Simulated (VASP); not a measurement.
Here is a VASP 6.6.1 calculation.

Contents of POSCAR:

```
AgCl
1.0
    0.0000000000      2.5512980000      2.6622240000
    2.5512980000      0.0000000000      2.6622240000
    2.5512980000      2.5512980000      0.0000000000
Ag Cl
1 1
Direct
    0.5000000000      0.5000000000      0.5000000000
    0.0000000000      0.0000000000      0.0000000000
```

INCAR.step1

```
SYSTEM = AgCl
PREC = Accurate
ENCUT = 550
ISMEAR = 0
SIGMA = 0.05
LREAL = .False.
LASPH = .True.
NELM = 120
NBANDS = 16
GGA = PE
ALGO = Normal
EDIFF = 1E-5
LWAVE = .True.
LCHARG = .False.
GGA_COMPAT = .False.
```

File INCAR.step2:

```
SYSTEM = AgCl
PREC = Accurate
ENCUT = 550
EDIFF = 1E-6
ISMEAR = 0
SIGMA = 0.05
LREAL = .False.
LASPH = .True.
NELM = 120
ALGO = Normal
ISIF = 2
LWAVE = .False.
LCHARG = .True.
METAGGA = R2SCAN
LMIXTAU = .True.
LELF = .True.
LVHAR = .True.
NBANDS = 16
ISTART = 1
GGA_COMPAT = .False.
```

KPOINTS

```
Automatic mesh
0
Gamma
  8 8 8
  0 0 0
```

Potentials or basis: VASP PAW PBE potentials, release 64 (Ag, Cl).

Run with:

```sh
$ cat potpaw_PBE.64/Ag/POTCAR potpaw_PBE.64/Cl/POTCAR > POTCAR
$ cp INCAR.step1 INCAR
$ mpirun -np 1 vasp_std > vasp.out
$ cp INCAR.step2 INCAR
$ mpirun -np 1 vasp_std > vasp.out
```

(1) What does it give for the pressure?

(2) What does it give for the band gap on the k mesh?

Answers

(1) 18.2 GPa.

(2) 1.36 eV (least direct gap 3.86 eV).

Caveat: the cell differs from its parent crystal (strain -0.080 along x and y, -0.040 along z); the stress differs along the axes, from 14 to 20 GPa; the PAW data sets were made with another functional, which shifts forces and pressure a little.

The r2SCAN single point behind this (2 atoms in its input) needed 65 s on one MPI rank of Intel Xeon 6975P-C (Granite Rapids). The host was shared with other jobs, which can slow a run.
